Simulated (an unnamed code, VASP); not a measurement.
# Two plane-wave programs on BSb2As3

```xyz
6
Lattice="4.8046 0.0000 0.0000 -2.4023 4.1609 0.0000 0.0000 0.0000 7.4267" Properties=species:S:1:pos:R:3 pbc="T T T"
B     0.0000    0.0000    3.7133
Sb    0.0000    0.0000    1.6184
Sb    0.0000    0.0000    5.8083
As    2.4023    0.0000    3.7133
As   -1.2012    2.0805    3.7133
As    1.2012    2.0805    3.7133
```

Alike in both runs: task relaxation of cell and atoms; functional PBE; k mesh 6 × 6 × 4; occupations gaussian, width 0.1 eV; no spin polarisation.

```csv
,VASP,unnamed code
version,VASP 6.6.1,unnamed code
potentials or method,"VASP PAW PBE potentials, release 64 (B, Sb, As), cutoff 600 eV","scalar-relativistic, plane waves, PAW"
valence electrons in the cell,28,78
```

```tsv
	VASP	unnamed code	unnamed code less VASP
gap on the k mesh at the Fermi level, each at its own relaxed structure (eV)	none	none	-
relaxed volume (Å³/atom)	35.83	36.54	+0.712
relaxed cell length with the largest relative difference (Å)	8.215	8.346	+0.1312
```

A gap of «none» marks a metal or a gap that the smearing closes. VASP's potentials hold 28 valence electrons a cell and the unnamed code's 78, so a difference there can come from the potentials and not from the codes.

Neither program's run includes spin-orbit coupling. Noted on VASP's run: the volume moved by over 15 %.

How long it took:

- unnamed code: 155 s of wall time on 1 thread of an Intel Xeon at 2.7 GHz, started by `dft run input.yaml --threads 1 --pin off --max-ram 2560MiB --backend cpu --events-out ev --progress --plain --runs-dir out`.

Each time is that of a single run on a shared host, so it is rough. The unnamed code's time covers its whole relaxation, of 11 steps. The unnamed code was a development build. These times show the scale of the cost.
